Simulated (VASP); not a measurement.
# HfN (Fm-3m) in VASP: further runs

The runs below take HfN through single point, with PBE.

All numbers are computed with VASP 6.6.1; they aren't measurements. Logs are shortened: lines on timing, memory, paths and dates and some standing lists are left out, and cuts for length are marked.

### Step 1. The cell of the first run

It takes space group Fm-3m (No. 225, cubic). Conventional cell: a = 4.312 Å, b = 4.312 Å, c = 4.312 Å, α = 90.00°, β = 90.00°, γ = 90.00°. Hf (site symmetry m-3m) has 6 N at 2.16 Å within 2.9 Å. N (site symmetry m-3m) has 6 Hf at 2.16 Å within 2.9 Å.

### Step 2. Single point, PBE (W replaced by Hf, lengths x 1.033, strained)

Input file INCAR:

```
SYSTEM = HfN
ALGO     = Normal         ! electronic algorithm
EDIFF    = 1E-6           ! SCF threshold, eV
ENCUT    = 600            ! plane-wave cutoff, eV
GGA      = PE             ! functional
GGA_COMPAT= .False.      
ISIF     = 2              ! what is computed and relaxed
ISMEAR   = 0              ! smearing method
LASPH    = .True.         ! aspherical terms in the spheres
LCHARG   = .True.         ! write CHGCAR
LELF     = .True.         ! ELF
LREAL    = .False.        ! projectors in reciprocal space
LVHAR    = .True.       
LWAVE    = .False.        ! write WAVECAR
NBANDS   = 14             ! bands
NELM     = 120            ! most SCF steps
PREC     = Accurate       ! precision mode
SIGMA    = 0.1            ! smearing width, eV
```

Input file KPOINTS:

```
k-points
0
Gamma
  8 8 8
  0 0 0
```

Input file POSCAR:

```
HfN
1.0
    0.0000000000      2.1558541861      2.1558541861
    2.1558541861      0.0000000000      2.1558541861
    2.1558541861      2.1558541861      0.0000000000
Hf N
1 1
Direct
    0.0000000000      0.0000000000      0.0000000000
    0.5000000000      0.5000000000      0.5000000000
```

Potentials or basis: VASP PAW PBE potentials, release 64 (Hf_pv, N).

Started as:

```bash
$ cat potpaw_PBE.64/Hf_pv/POTCAR potpaw_PBE.64/N/POTCAR > POTCAR
$ mpirun -np 1 vasp_std > vasp.out
```

OUTCAR:

```text
SYSTEM = HfN
   EDIFF = 1E-6
   ENCUT = 600
   GGA = PE
   ISIF = 2
   ISMEAR = 0
   LASPH = .True.
   LREAL = .False.
   NELM = 120
   PREC = Accurate

 ion  position               nearest neighbor table
   1  0.000  0.000  0.000-   2 2.16   2 2.16   2 2.16   2 2.16   2 2.16   2 2.16
   2  0.500  0.500  0.500-   1 2.16   1 2.16   1 2.16   1 2.16   1 2.16   1 2.16

  LATTYP: Found a face centered cubic cell.
 ALAT       =     4.3117083722

  Lattice vectors:

 A1 = (   0.0000000000,   2.1558541861,   2.1558541861)
 A2 = (   2.1558541861,   0.0000000000,   2.1558541861)
 A3 = (   2.1558541861,   2.1558541861,   0.0000000000)

Analysis of symmetry for initial positions (statically):
=====================================================================
 Subroutine PRICEL returns:
 Original cell was already a primitive cell.

 Routine SETGRP: Setting up the symmetry group for a
 face centered cubic supercell.

 Subroutine GETGRP returns: Found 48 space group operations
 (whereof 48 operations were pure point group operations)
 out of a pool of 48 trial point group operations.

The static configuration has the point symmetry O_h .

Analysis of symmetry for dynamics (positions and initial velocities):
=====================================================================
 Subroutine PRICEL returns:
 Original cell was already a primitive cell.

 Routine SETGRP: Setting up the symmetry group for a
 face centered cubic supercell.

 Subroutine GETGRP returns: Found 48 space group operations
 (whereof 48 operations were pure point group operations)
 out of a pool of 48 trial point group operations.

The dynamic configuration has the point symmetry O_h .

 Subroutine INISYM returns: Found 48 space group operations
 (whereof 48 operations are pure point group operations),
 and found     1 'primitive' translations

----------------------------------------------------------------------------------------

                                     Primitive cell

  volume of cell :      20.0396

  direct lattice vectors                    reciprocal lattice vectors
     0.000000000  2.155854186  2.155854186    -0.231926632  0.231926632  0.231926632
     2.155854186  0.000000000  2.155854186     0.231926632 -0.231926632  0.231926632
     2.155854186  2.155854186  0.000000000     0.231926632  0.231926632 -0.231926632

  length of vectors
     3.048838228  3.048838228  3.048838228     0.401708710  0.401708710  0.401708710

  position of ions in fractional coordinates (direct lattice)
     0.000000000  0.000000000  0.000000000
     0.500000000  0.500000000  0.500000000

  ion indices of the primitive-cell ions
   primitive index   ion index
                 1           1
                 2           2

----------------------------------------------------------------------------------------

 KPOINTS: k-points

Automatic generation of k-mesh.
 Grid dimensions read from file:
 generate k-points for:    8    8    8

 Generating k-lattice:

  Cartesian coordinates                     Fractional coordinates (reciprocal lattice)
    -0.028990829  0.028990829  0.028990829     0.125000000  0.000000000  0.000000000
     0.028990829 -0.028990829  0.028990829     0.000000000  0.125000000  0.000000000
     0.028990829  0.028990829 -0.028990829     0.000000000  0.000000000  0.125000000

  Length of vectors
     0.050213589  0.050213589  0.050213589

  Shift w.r.t. Gamma in fractional coordinates (k-lattice)
     0.000000000  0.000000000  0.000000000

 Subroutine IBZKPT returns following result:
 ===========================================

 Found     29 irreducible k-points:

 Following reciprocal coordinates:
            Coordinates               Weight
  0.000000  0.000000  0.000000      1.000000
  0.125000  0.000000  0.000000      8.000000
  0.250000  0.000000  0.000000      8.000000
  0.375000  0.000000  0.000000      8.000000
  0.500000  0.000000  0.000000      4.000000
  0.125000  0.125000  0.000000      6.000000
[... 16 lines left out ...]
  0.500000  0.250000  0.125000     48.000000
 -0.375000  0.250000  0.125000     24.000000
 [... further k-points ...]
   k-points           NKPTS =     29   k-points in BZ     NKDIM =     29   number of bands    NBANDS=     14
   number of dos      NEDOS =    301   number of ions     NIONS =      2
   total plane-waves  NPLWV =  13824
   dimension x,y,z NGX =    24 NGY =   24 NGZ =   24
   dimension x,y,z NGXF=    48 NGYF=   48 NGZF=   48
   ions per type =               1   1
   NGX,Y,Z   is equivalent  to a cutoff of  13.09, 13.09, 13.09 a.u.
   NGXF,Y,Z  is equivalent  to a cutoff of  26.17, 26.17, 26.17 a.u.
 SYSTEM =  HfN
   PREC   = accura    normal or accurate (medium, high low for compatibility)
   ISTART =      0    job   : 0-new  1-cont  2-samecut
   ICHARG =      2    charge: 1-file 2-atom 10-const
   ISPIN  =      1    spin polarized calculation?
   LNONCOLLINEAR =      F non collinear calculations
   LSORBIT =      F    spin-orbit coupling
   LASPH  =      T    aspherical Exc in radial PAW
   ENCUT  =  600.0 eV  44.10 Ry    6.64 a.u.   6.09  6.09  6.09*2*pi/ulx,y,z
   NELM   =    120;   NELMIN=  2; NELMDL= -5     # of ELM steps
   EDIFF  = 0.1E-05   stopping-criterion for ELM
   LREAL  =      F    real-space projection
   EDIFFG = 0.1E-04   stopping-criterion for IOM
   NSW    =      0    number of steps for IOM
   IBRION =     -1    ionic relax: 0-MD 1-quasi-New 2-CG
   NFREE  =      0    steps in history (QN), initial steepest desc. (CG)
   ISIF   =      2    stress and relaxation
   ISYM   =      2    0-nonsym 1-usesym 2-fastsym
   POTIM  = 0.5000    time-step for ionic-motion
   TEBEG  =    0.0;   TEEND  =   0.0 temperature during run
   PSTRESS=    0.0 pullay stress
   NELECT =      15.0000    total number of electrons
   NUPDOWN=      -1.0000    fix difference up-down
   EMIN   =  10.00;   EMAX   =-10.00  energy-range for DOS
   EFERMI =   0.00;   METHOD = LEGACY
   ISMEAR =     0;   SIGMA  =   0.10  broadening in eV -4-tet -1-fermi 0-gaus
   EFERMI_NEDOS =   21; number of points for ismear=-14 and -15
   IALGO  =     38    algorithm
   IMIX   =      4    mixing-type and parameters
     AMIX     =   0.40;   BMIX     =  1.00
     AMIX_MAG =   1.60;   BMIX_MAG =  1.00
  volume/ion in A,a.u.               =      10.02        67.62
  Fermi-wavevector in a.u.,A,eV,Ry     =   1.486423  2.808933 30.061454  2.209455
  Thomas-Fermi vector in A             =   2.599712
   LORBIT       =      0    0 simple, 1 ext, 2 COOP (PROOUT), +10 PAW based schemes
   GGA     = PE    functional components
   LHFCALC =     F    Hartree Fock is set to
   AEXX    =    0.0000 exact exchange contribution
   IVDW    =     0    specifies the selected vdW correction
   LEPSILON=     F    determine dielectric tensor
   LRPA    =     F    only Hartree local field effects (RPA)
 non-spin polarized calculation
 Gauss-broadening in eV      SIGMA  =   0.10
  energy-cutoff  :      600.00
  volume of cell :       20.04
 maximum number of plane-waves:       692
   NGX = 13   NGY = 13   NGZ = 13

 number of electron      14.9999998 magnetization

 Free energy of the ion-electron system (eV)
  ---------------------------------------------------
  ext. energy  EPLUGINS =         0.00000000
  ---------------------------------------------------
  free energy    TOTEN  =       -21.23238864 eV

  energy without entropy =      -21.22844585  energy(sigma->0) =      -21.23041724

 E-fermi :   9.6802     XC(G=0): -13.4867

 val. band max:        9.6469469323   @ k =   0.1250   0.0000   0.0000
 cond. band min:       9.6917160468   @ k =   0.3750   0.1250   0.0000
 fundamental gap:      0.0447691144
 Fermi energy:         9.6802180979

 k-point     1 :       0.0000    0.0000    0.0000
  band No.  band energies     occupation
      1     -20.9127      2.00000
      2     -20.9127      2.00000
      3     -20.9127      2.00000
      4      -8.6411      2.00000
      5       6.5205      2.00000
      6       6.5205      2.00000
      7       6.5205      2.00000
      8       9.2349      2.00000
      9       9.2349      2.00000
     10       9.2349      2.00000
     11      12.0001      0.00000
     12      12.0001      0.00000
     13      12.9468      0.00000
     14      19.5915      0.00000

 k-point     2 :       0.1250    0.0000    0.0000
  band No.  band energies     occupation
      1     -21.1795      2.00000
      2     -20.9320      2.00000
      3     -20.9320      2.00000
      4      -8.1608      2.00000
      5       5.0992      2.00000
      6       5.5665      2.00000
      7       5.5665      2.00000
      8       9.6469      1.36202
      9       9.8158      0.05518
     10       9.8158      0.05518
     11      13.3395      0.00000
     12      13.3395      0.00000
     13      13.9486      0.00000
     14      20.9794      0.00000

 k-point     3 :       0.2500    0.0000    0.0000
  band No.  band energies     occupation
      1     -21.7674      2.00000
      2     -20.9782      2.00000
      3     -20.9782      2.00000
      4      -6.9828      2.00000
      5       2.7849      2.00000
      6       4.1191      2.00000
      7       4.1191      2.00000
      8      10.4100      0.00000
      9      11.2353      0.00000
     10      11.2353      0.00000
     11      15.7658      0.00000
     12      16.0562      0.00000
     13      16.0562      0.00000
     14      22.5415      0.00000
[... 324 lines left out ...]
 k-point    23 :       0.5000    0.2500    0.1250
  band No.  band energies     occupation
      1     -22.1328      2.00000
      2     -21.4075      2.00000
      3     -21.1338      2.00000
      4      -6.1082      2.00000
      5       1.5405      2.00000
      6       3.4086      2.00000
      7       4.0143      2.00000
      8       9.9687      0.00004
      9      13.9020      0.00000
     10      14.1645      0.00000
     11      15.9081      0.00000
     12      18.3533      0.00000
     13      20.5115      0.00000
     14      22.4579      0.00000

 k-point    24 :      -0.3750    0.2500    0.1250
  band No.  band energies     occupation
      1     -22.2461      2.00000
      2     -21.4442      2.00000
      3     -21.1802      2.00000
      4      -5.8930      2.00000
      5       1.3375      2.00000
      6       3.4459      2.00000
      7       3.5551      2.00000
      8      11.6186      0.00000
      9      12.1308      0.00000
     10      14.9279      0.00000
     11      17.5462      0.00000
     12      19.0806      0.00000
     13      20.6352      0.00000
     14      22.3262      0.00000

 [... further k-points ...]
[... 5 lines left out ...]
  --------------------------------------------------------------------------------------
  -------------------------------------------------------------------------------------
  Total        7.1203275      7.1203275      7.1203275      0.0000000      0.0000000      0.0000000
  in kB      569.2753823    569.2753823    569.2753823      0.0000000      0.0000000      0.0000000
  external PRESSURE =     569.2753823 kB  Pullay stress =       0.0000000 kB

 VOLUME and BASIS-vectors are now :
 -----------------------------------------------------------------------------
  energy-cutoff  :      600.00
  volume of cell :       20.04
      direct lattice vectors                 reciprocal lattice vectors
     0.000000000  2.155854186  2.155854186    -0.231926632  0.231926632  0.231926632
     2.155854186  0.000000000  2.155854186     0.231926632 -0.231926632  0.231926632
     2.155854186  2.155854186  0.000000000     0.231926632  0.231926632 -0.231926632

 POSITION                                       TOTAL-FORCE (eV/Angst)
 -----------------------------------------------------------------------------------
      0.00000      0.00000      0.00000         0.000000      0.000000     -0.000000
      2.15585      2.15585      2.15585        -0.000000     -0.000000      0.000000
 -----------------------------------------------------------------------------------
    total drift:                                0.000000     -0.000000     -0.000000

  FREE ENERGIE OF THE ION-ELECTRON SYSTEM (eV)
  ---------------------------------------------------
  free  energy   TOTEN  =       -21.2323886357 eV

  energy  without entropy=      -21.2284458514  energy(sigma->0) =      -21.23041724
```

It took 11 s on 1 thread of AMD EPYC 7R43 (Zen 3), shared host; peak memory 0.11 GiB.

Results:

```yaml
Free_energy: -21.2324 eV
Pressure: 56.9 GPa
Band_gap_on_the_k_mesh: zero (an odd number of electrons rules out a gap without spin polarisation)
```

Levels at points of the mesh, in eV from the Fermi level:
| k point | band 5 | band 6 | band 7 | band 8 | band 9 | band 10 | band 11 | band 12 |
| --- | --- | --- | --- | --- | --- | --- | --- | --- |
| (0.00, 0.00, 0.00) | -3.16 | -3.16 | -3.16 | -0.45 | -0.45 | -0.45 | 2.32 | 2.32 |
| (0.50, 0.00, 0.00) | -9.71 | -6.92 | -6.92 | 3.97 | 4.46 | 4.46 | 5.23 | 10.66 |
| (0.50, 0.50, 0.00) | -5.26 | -4.49 | -3.70 | -3.70 | 4.90 | 6.69 | 6.69 | 7.41 |

Caveat: the cell differs from its parent crystal (W replaced by Hf, lengths x 1.033, strained); the cell stands under pressure; spin-orbit coupling is left out, which moves the levels of the heavy elements.

### Step 3. Single point, PBE (W replaced by Hf, lengths x 1.033, strained)

Input file INCAR:

```
  PREC = Accurate
  ENCUT = 600
  EDIFF = 1E-6
  ISMEAR = 0
  SIGMA = 0.1
  LREAL = False
  LASPH = True
  NELM = 120
  ALGO = Normal
  ISIF = 2
  LWAVE = False
  LCHARG = False
  GGA = PE
  NBANDS = 14
  GGA_COMPAT = False
```

Input file KPOINTS:

```
Automatic mesh
0
Gamma
  16 16 16
```

POSCAR is that of step 2.

Potentials or basis: VASP PAW PBE potentials, release 64 (Hf_pv, N).

Started as:

```bash
$ cat potpaw_PBE.64/Hf_pv/POTCAR potpaw_PBE.64/N/POTCAR > POTCAR
$ mpirun -np 1 vasp_std > vasp.out
```

Wall time 41 s (1 thread of AMD EPYC 7R43 (Zen 3), shared host); peak memory 0.14 GiB.

Results (log left out):

```yaml
Free_energy: -21.2542 eV
Pressure: 56.6 GPa
Band_gap_on_the_k_mesh: zero (an odd number of electrons rules out a gap without spin polarisation)
```

Levels at points of the mesh, in eV from the Fermi level:
```
           k point  band 4  band 5  band 6  band 7  band 8  band 9  band 10  band 11  band 12  band 13
(0.00, 0.00, 0.00)  -18.33   -3.17   -3.17   -3.17   -0.44   -0.44    -0.44     2.32     2.32     3.26
(0.50, 0.00, 0.00)  -14.69   -9.72   -6.93   -6.93    3.97    4.47     4.47     5.23    10.66    10.66
(0.50, 0.50, 0.00)  -17.25   -5.27   -4.49   -3.71   -3.71    4.91     6.69     6.69     7.41     9.98
```

Caveat: the cell differs from its parent crystal (W replaced by Hf, lengths x 1.033, strained); the cell stands under pressure; spin-orbit coupling is left out, which moves the levels of the heavy elements.
